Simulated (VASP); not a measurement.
# Ca4Ti3CuO12 (a cell with a defect) in VASP: single point with PBEsol

Aim: the single point of Ca4Ti3CuO12 (a cell with a defect) with PBEsol.

Program: VASP 6.6.1. These are calculated values, not measurements. Logs are shortened: lines on timing, memory, paths and dates and some standing lists are left out, and cuts for length are marked.

**1. The cell of the first run**

The cell holds a defect, 40 atoms: a = 7.683 Å, b = 7.683 Å, c = 7.683 Å, α = 90.00°, β = 90.00°, γ = 90.00°.

**2. Single point, PBEsol, collinear spin**

Contents of INCAR:

```
SYSTEM = Ca4Ti3CuO12
ALGO = Normal
EDIFF = 1E-6
ENCUT = 520
GGA = PS
ISIF = 2
ISMEAR = -1
ISPIN = 2
ISYM = 0
LASPH = .True.
LCHARG = .False.
LMAXMIX = 4
LORBIT = 11
LREAL = Auto
LWAVE = .False.
MAGMOM = 0 0 0 0 0 0 0 0 2 2 0 0 0 0 0 0 0 0 0 0 0 0 0 0 0 0 0 0 0 0 0 0 0 0 0 0 0 0 0 0
NBANDS = 189
NELM = 150
PREC = Accurate
SIGMA = 0.05
```

Contents of KPOINTS:

```
Automatic mesh
0
Gamma
  1 1 1
  0.25 0.25 0.25
```

Contents of POSCAR:

```
Ca4Ti3CuO12
1.0
    7.6826140000      0.0000000000      0.0000000000
    0.0000000000      7.6826140000      0.0000000000
    0.0000000000      0.0000000000      7.6826140000
Ca Cu Ti O
8 2 6 24
Direct
    0.0035650000      0.9782450000      0.0141920000
    0.9904520000      0.9815190000      0.5249760000
    0.0083900000      0.4817280000      0.0243030000
    0.9977800000      0.4766390000      0.5130820000
    0.5020720000      0.0252220000      0.9862720000
    0.4920730000      0.0197330000      0.4747310000
    0.5066280000      0.5196930000      0.9726280000
    0.4976060000      0.5255700000      0.4851040000
    0.2501030000      0.2510040000      0.2496630000
    0.7495790000      0.7512720000      0.7493300000
    0.2494160000      0.2504190000      0.7486210000
    0.2490470000      0.7511230000      0.2498180000
    0.2494390000      0.7507830000      0.7490020000
    0.7495720000      0.2506560000      0.2493320000
    0.7497690000      0.2508680000      0.7491870000
    0.7498430000      0.7491280000      0.2463900000
    0.2911130000      0.2929970000      0.0049220000
    0.2088690000      0.2085970000      0.4949230000
    0.2121940000      0.7143090000      0.9989840000
    0.2887060000      0.7875780000      0.5002730000
    0.7110920000      0.2873570000      0.0011020000
    0.7891350000      0.2157150000      0.5000130000
    0.7923900000      0.7114080000      0.9949440000
    0.7081410000      0.7932600000      0.5063940000
    0.9958420000      0.2227120000      0.1981270000
    0.0017610000      0.2973850000      0.7761750000
    0.9993930000      0.7966300000      0.2761820000
    0.0032820000      0.7201540000      0.6981920000
    0.5045200000      0.2802870000      0.3023190000
    0.4983590000      0.2052690000      0.7239860000
    0.5021820000      0.7059940000      0.2222610000
    0.4965940000      0.7820780000      0.8014830000
    0.2929780000      0.9969240000      0.2073230000
    0.2105490000      0.0029480000      0.7841400000
    0.2080010000      0.5054620000      0.2920620000
    0.2891720000      0.4990840000      0.7149420000
    0.7113800000      0.9987450000      0.2165170000
    0.7941750000      0.0064000000      0.7921160000
    0.7892580000      0.5042280000      0.2855630000
    0.7051690000      0.4968030000      0.7091090000
```

Potentials or basis: VASP PAW PBE potentials, release 64 (Ca_sv, Cu, Ti_sv, O).

On the command line:

```bash
> cat potpaw_PBE.64/Ca_sv/POTCAR potpaw_PBE.64/Cu/POTCAR potpaw_PBE.64/Ti_sv/POTCAR potpaw_PBE.64/O/POTCAR > POTCAR
> mpirun -np 1 vasp_std > vasp.out
```

OUTCAR:

```text
SYSTEM = Ca4Ti3CuO12
   EDIFF = 1E-6
   ENCUT = 520
   GGA = PS
   ISIF = 2
   ISMEAR = -1
   ISPIN = 2
   ISYM = 0
   LASPH = .True.
   LORBIT = 11
   LREAL = Auto
   NELM = 150
   PREC = Accurate

 ion  position               nearest neighbor table
   1  0.004  0.978  0.014-  25 2.35  38 2.35  34 2.39  27 2.45
   2  0.990  0.982  0.525-  22 2.38  27 2.38  28 2.41  18 2.43  38 2.55
   3  0.008  0.482  0.024-  26 2.38  19 2.38  25 2.40  23 2.43
   4  0.998  0.477  0.513-  28 2.35  35 2.35  39 2.38  26 2.45  22 2.57
   5  0.502  0.025  0.986-  32 2.35  33 2.35  37 2.40  30 2.44
   6  0.492  0.020  0.475-  20 2.38  30 2.39  29 2.40  24 2.42  33 2.57
   7  0.507  0.520  0.973-  21 2.39  31 2.39  32 2.41  17 2.42  40 2.54
   8  0.498  0.526  0.485-  29 2.35  40 2.36  36 2.39  31 2.45
   9  0.250  0.251  0.250-  17 1.93  18 1.94  25 2.00  33 2.01  35 2.01  29 2.01
  10  0.750  0.751  0.749-  24 1.92  23 1.94  32 2.00  28 2.00  40 2.01  38 2.02
  11  0.249  0.250  0.749-  34 1.94  26 1.95  36 1.95  30 1.95  18 2.00  17 2.02
  12  0.249  0.751  0.250-  35 1.94  33 1.95  27 1.96  20 1.97  19 1.97  31 1.99
  13  0.249  0.751  0.749-  28 1.95  20 1.96  32 1.96  19 1.96  36 1.98  34 1.98
  14  0.750  0.251  0.249-  29 1.94  25 1.94  21 1.95  22 1.97  37 1.97  39 1.99
  15  0.750  0.251  0.749-  38 1.94  40 1.94  22 1.96  30 1.97  21 1.98  26 1.98
  16  0.750  0.749  0.246-  39 1.93  31 1.94  37 1.95  27 1.96  23 1.98  24 2.05
  17  0.291  0.293  0.005-   9 1.93  11 2.02   7 2.42
[... 9 lines left out ...]
  27  0.999  0.797  0.276-  12 1.96  16 1.96   2 2.38   1 2.45
  28  0.003  0.720  0.698-  13 1.95  10 2.00   4 2.35   2 2.41
  29  0.505  0.280  0.302-  14 1.94   9 2.01   8 2.35   6 2.40
  30  0.498  0.205  0.724-  11 1.95  15 1.97   6 2.39   5 2.44
  31  0.502  0.706  0.222-  16 1.94  12 1.99   7 2.39   8 2.45
  32  0.497  0.782  0.801-  13 1.96  10 2.00   5 2.35   7 2.41
  33  0.293  0.997  0.207-  12 1.95   9 2.01   5 2.35   6 2.57
  34  0.211  0.003  0.784-  11 1.94  13 1.98   1 2.39
  35  0.208  0.505  0.292-  12 1.94   9 2.01   4 2.35
  36  0.289  0.499  0.715-  11 1.95  13 1.98   8 2.39
  37  0.711  0.999  0.217-  16 1.95  14 1.97   5 2.40
  38  0.794  0.006  0.792-  15 1.94  10 2.02   1 2.35   2 2.55
  39  0.789  0.504  0.286-  16 1.93  14 1.99   4 2.38
  40  0.705  0.497  0.709-  15 1.94  10 2.01   8 2.36   7 2.54

IMPORTANT INFORMATION: All symmetrisations will be switched off!
NOSYMM: (Re-)initialisation of all symmetry stuff for point group C_1.

----------------------------------------------------------------------------------------

                                     Primitive cell

  volume of cell :     453.4475

  direct lattice vectors                    reciprocal lattice vectors
     7.682614000  0.000000000  0.000000000     0.130164030  0.000000000  0.000000000
     0.000000000  7.682614000  0.000000000     0.000000000  0.130164030  0.000000000
     0.000000000  0.000000000  7.682614000     0.000000000  0.000000000  0.130164030

  length of vectors
     7.682614000  7.682614000  7.682614000     0.130164030  0.130164030  0.130164030

  position of ions in fractional coordinates (direct lattice)
     0.003565000  0.978245000  0.014192000
     0.990452000  0.981519000  0.524976000
     0.008390000  0.481728000  0.024303000
     0.997780000  0.476639000  0.513082000
     0.502072000  0.025222000  0.986272000
     0.492073000  0.019733000  0.474731000
[... 32 lines left out ...]
     0.789258000  0.504228000  0.285563000
     0.705169000  0.496803000  0.709109000

  ion indices of the primitive-cell ions
   primitive index   ion index
                 1           1
                 2           2
                 3           3
                 4           4
                 5           5
                 6           6
[... 32 lines left out ...]
                39          39
                40          40

----------------------------------------------------------------------------------------

 KPOINTS: Automatic mesh

Automatic generation of k-mesh.
 Grid dimensions read from file:
 generate k-points for:    1    1    1

 Generating k-lattice:

  Cartesian coordinates                     Fractional coordinates (reciprocal lattice)
     0.130164030  0.000000000  0.000000000     1.000000000  0.000000000  0.000000000
     0.000000000  0.130164030  0.000000000     0.000000000  1.000000000  0.000000000
     0.000000000  0.000000000  0.130164030     0.000000000  0.000000000  1.000000000

  Length of vectors
     0.130164030  0.130164030  0.130164030

[... 19 lines left out ...]
   ions per type =               8   2   6  24
   NGX,Y,Z   is equivalent  to a cutoff of  12.98, 12.98, 12.98 a.u.
   NGXF,Y,Z  is equivalent  to a cutoff of  25.97, 25.97, 25.97 a.u.
 SYSTEM =  Ca4Ti3CuO12
   PREC   = accura    normal or accurate (medium, high low for compatibility)
   ISTART =      0    job   : 0-new  1-cont  2-samecut
   ICHARG =      2    charge: 1-file 2-atom 10-const
   ISPIN  =      2    spin polarized calculation?
   LNONCOLLINEAR =      F non collinear calculations
   LSORBIT =      F    spin-orbit coupling
   LASPH  =      T    aspherical Exc in radial PAW
   ENCUT  =  520.0 eV  38.22 Ry    6.18 a.u.  14.28 14.28 14.28*2*pi/ulx,y,z
   NELM   =    150;   NELMIN=  2; NELMDL= -5     # of ELM steps
   EDIFF  = 0.1E-05   stopping-criterion for ELM
   LREAL  =      T    real-space projection
   EDIFFG = 0.1E-04   stopping-criterion for IOM
   NSW    =      0    number of steps for IOM
   IBRION =     -1    ionic relax: 0-MD 1-quasi-New 2-CG
   NFREE  =      0    steps in history (QN), initial steepest desc. (CG)
   ISIF   =      2    stress and relaxation
   ISYM   =      0    0-nonsym 1-usesym 2-fastsym
   POTIM  = 0.5000    time-step for ionic-motion
   TEBEG  =    0.0;   TEEND  =   0.0 temperature during run
   PSTRESS=    0.0 pullay stress
   NELECT =     318.0000    total number of electrons
   NUPDOWN=      -1.0000    fix difference up-down
   EMIN   =  10.00;   EMAX   =-10.00  energy-range for DOS
   EFERMI =   0.00;   METHOD = LEGACY
   ISMEAR =    -1;   SIGMA  =   0.05  broadening in eV -4-tet -1-fermi 0-gaus
   EFERMI_NEDOS =   21; number of points for ismear=-14 and -15
   IALGO  =     38    algorithm
   IMIX   =      4    mixing-type and parameters
     AMIX     =   0.40;   BMIX     =  1.00
     AMIX_MAG =   1.60;   BMIX_MAG =  1.00
  volume/ion in A,a.u.               =      11.34        76.50
  Fermi-wavevector in a.u.,A,eV,Ry     =   1.454481  2.748571 28.783347  2.115516
  Thomas-Fermi vector in A             =   2.571627
   LORBIT       =     11    0 simple, 1 ext, 2 COOP (PROOUT), +10 PAW based schemes
   GGA     = PS    functional components
   LHFCALC =     F    Hartree Fock is set to
   AEXX    =    0.0000 exact exchange contribution
   IVDW    =     0    specifies the selected vdW correction
   LEPSILON=     F    determine dielectric tensor
   LRPA    =     F    only Hartree local field effects (RPA)
 spin polarized calculation
  energy-cutoff  :      520.00
  volume of cell :      453.45
 maximum number of plane-waves:     12187
 NGX is ok and might be reduce to    60

 number of electron     318.0000014 magnetization       1.9986518

 Free energy of the ion-electron system (eV)
  ---------------------------------------------------
  ext. energy  EPLUGINS =         0.00000000
  ---------------------------------------------------
  free energy    TOTEN  =      -310.70205914 eV

  energy without entropy =     -310.60265343  energy(sigma->0) =     -310.65235629

 E-fermi :   3.7856     XC(G=0): -11.4768

 val. band max:        3.7300488919   @ k =   0.2500   0.2500   0.2500
 cond. band min:       3.8303805367   @ k =   0.2500  -0.2500   0.2500
 fundamental gap:      0.1003316448
 Fermi energy:         3.7856100771

 spin component 1

 k-point     1 :       0.2500    0.2500    0.2500
  band No.  band energies     occupation
      1     -52.5337      1.00000
      2     -52.5272      1.00000
      3     -52.4394      1.00000
      4     -52.4211      1.00000
      5     -52.4192      1.00000
      6     -52.4080      1.00000
[... 685 lines left out ...]
    170       7.1179      0.00000
    171       7.1706      0.00000
 Fermi energy:         3.7856100771

 spin component 2

 k-point     1 :       0.2500    0.2500    0.2500
  band No.  band energies     occupation
      1     -52.5274      1.00000
      2     -52.5217      1.00000
      3     -52.4313      1.00000
      4     -52.4125      1.00000
      5     -52.4096      1.00000
      6     -52.3988      1.00000
[... 685 lines left out ...]
    170       7.1377      0.00000
    171       7.1863      0.00000
 [bands above 171 left out]

------------------------ aborting loop because EDIFF is reached ----------------------------------------

  FORCE on cell =-STRESS in cart. coord.  units (eV):
  Direction    XX          YY          ZZ          XY          YZ          ZX
  --------------------------------------------------------------------------------------
  -------------------------------------------------------------------------------------
  Total      -16.1584130    -13.5812843    -18.0203551     -0.0260007     -2.9216410     -0.0023392
  in kB      -57.0929190    -47.9870865    -63.6717649     -0.0918691    -10.3231060     -0.0082653
  external PRESSURE =     -56.2505901 kB  Pullay stress =       0.0000000 kB

 VOLUME and BASIS-vectors are now :
 -----------------------------------------------------------------------------
  energy-cutoff  :      520.00
  volume of cell :      453.45
      direct lattice vectors                 reciprocal lattice vectors
     7.682614000  0.000000000  0.000000000     0.130164030  0.000000000  0.000000000
     0.000000000  7.682614000  0.000000000     0.000000000  0.130164030  0.000000000
     0.000000000  0.000000000  7.682614000     0.000000000  0.000000000  0.130164030

 POSITION                                       TOTAL-FORCE (eV/Angst)
 -----------------------------------------------------------------------------------
      0.02739      7.51548      0.10903        -0.013028     -0.013185      0.003175
      7.60926      7.54063      4.03319         0.001875     -0.000895     -0.022565
      0.06446      3.70093      0.18671         0.006569      0.010546     -0.010999
      7.66556      3.66183      3.94181        -0.014191     -0.013639      0.003149
      3.85723      0.19377      7.57715         0.023124      0.016971      0.002985
      3.78041      0.15160      3.64718         0.010830     -0.020812      0.011220
[... 32 lines left out ...]
      6.06356      3.87379      2.19387        -0.010363     -0.119859     -0.000926
      5.41754      3.81675      5.44781         0.006933      0.067411     -0.002961
 -----------------------------------------------------------------------------------
    total drift:                               -0.016559      0.041631     -0.040184

  FREE ENERGIE OF THE ION-ELECTRON SYSTEM (eV)
  ---------------------------------------------------
  free  energy   TOTEN  =      -310.7020591425 eV

  energy  without entropy=     -310.6026534318  energy(sigma->0) =     -310.65235629

 total charge

# of ion       s       p       d       tot
------------------------------------------
    1        2.027   5.862   0.258   8.147
    2        2.026   5.861   0.254   8.141
    3        2.026   5.861   0.255   8.141
    4        2.027   5.862   0.258   8.147
    5        2.027   5.862   0.258   8.147
    6        2.026   5.861   0.255   8.142
[... 32 lines left out ...]
   39        1.561   3.463   0.000   5.024
   40        1.563   3.406   0.000   4.969
--------------------------------------------------
tot         67.846 168.099  30.505 266.450

 magnetization (x)

# of ion       s       p       d       tot
------------------------------------------
    1       -0.000  -0.000  -0.001  -0.001
    2       -0.000  -0.000  -0.001  -0.001
    3       -0.000  -0.000  -0.001  -0.001
    4       -0.000  -0.000  -0.001  -0.001
    5       -0.000  -0.000  -0.001  -0.001
    6       -0.000  -0.000  -0.001  -0.001
[... 32 lines left out ...]
   39        0.000   0.002   0.000   0.002
   40        0.004   0.111   0.000   0.115
--------------------------------------------------
tot          0.036   0.998   0.841   1.875
```

Wall time 69 min (1 thread of Oxide Virtual Turin-like, shared host); peak memory 0.91 GiB.

What came out:

```
Free energy                                           : -310.7021 eV
Pressure                                              : -5.6 GPa
Largest force                                         : 0.295 eV/Å
Band gap on the k mesh                                : 0.10 eV
Net moment                                            : 2.00 μB per cell
Site moments                                          : Ca -0.00; Cu +0.41, +0.39; Ti +0.01; O +0.03, +0.01, +0.02, +0.10, +0.11, +0.00, +0.12 (each value once) μB
Valence electrons inside the program's atomic spheres : Ca 8.15, 8.14 (each value once); Cu 9.81, 9.82; Ti 10.29, 10.31 (each value once); O 4.95, 5.02, 4.96, 4.97, 5.03 (each value once)
```

Forces in eV/Å, atoms in the order of the input:
```
Ca  -0.013 -0.013  0.003
Ca   0.002 -0.001 -0.023
Ca   0.007  0.011 -0.011
Ca  -0.014 -0.014  0.003
Ca   0.023  0.017  0.003
Ca   0.011 -0.021  0.011
Ca  -0.007 -0.009  0.029
Ca   0.019  0.016  0.009
Cu   0.007  0.010  0.014
Cu   0.003  0.006  0.030
Ti   0.003  0.011 -0.002
Ti   0.014  0.005 -0.012
Ti   0.007  0.005  0.026
Ti  -0.007 -0.002  0.009
Ti   0.006  0.026  0.015
Ti   0.010  0.062  0.015
O    0.011  0.013 -0.265
O   -0.020 -0.010  0.254
O    0.008  0.045 -0.002
O   -0.011 -0.045 -0.014
O    0.016 -0.016 -0.003
O   -0.023  0.016 -0.018
O   -0.004 -0.062  0.253
O   -0.004  0.050 -0.291
O    0.115 -0.031  0.020
O   -0.100 -0.013  0.031
O    0.053 -0.009  0.011
O   -0.062  0.018  0.007
O   -0.115  0.022 -0.021
O    0.090  0.002 -0.035
O   -0.084  0.002 -0.007
O    0.054 -0.026 -0.015
O    0.000  0.062  0.007
O   -0.006 -0.052  0.035
O   -0.004 -0.073  0.001
O    0.010  0.041 -0.034
O    0.017  0.093 -0.020
O   -0.008 -0.084 -0.010
O   -0.010 -0.120 -0.001
O    0.007  0.067 -0.003
```

Caveat: the PAW data sets were made with another functional, which shifts forces and pressure a little.
